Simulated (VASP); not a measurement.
Input of a VASP 6.6.1 run:

Contents of INCAR:

```
SYSTEM = Be
  ALGO = Normal
  EDIFF = 1E-6
  ENCUT = 520
  GGA = PE
  ISIF = 2
  ISMEAR = -1
  LASPH = .TRUE.
  LCHARG = .FALSE.
  LREAL = .FALSE.
  LWAVE = .FALSE.
  NBANDS = 7
  NELM = 60
  PREC = Accurate
  SIGMA = 0.05
```

File KPOINTS:

```
k-points
0
G
  20 20 20
  0 0 0
```

POSCAR

```
Be
1.0
   -1.2502352778      1.2502352778      1.2502352778
    1.2502352778     -1.2502352778      1.2502352778
    1.2502352778      1.2502352778     -1.2502352778
Be
1
Direct
    0.0000000000      0.0000000000      0.0000000000
```

Potentials or basis: VASP PAW PBE potentials, release 64 (Be).

Launch:

```bash
$ cat potpaw_PBE.64/Be/POTCAR > POTCAR
$ mpirun -np 1 vasp_std > vasp.out
```

**Question.** What does it give for the pressure?

**Answer.** 0.1 GPa.

**Question.** Estimate the band gap on the k mesh.

**Answer.** Zero (bands 1 and 2 overlap by 5.29 eV).

The PBE single point behind this took 6 s of wall time on one MPI rank of Intel Xeon 8259CL. The host was shared with other jobs, which can slow a run.
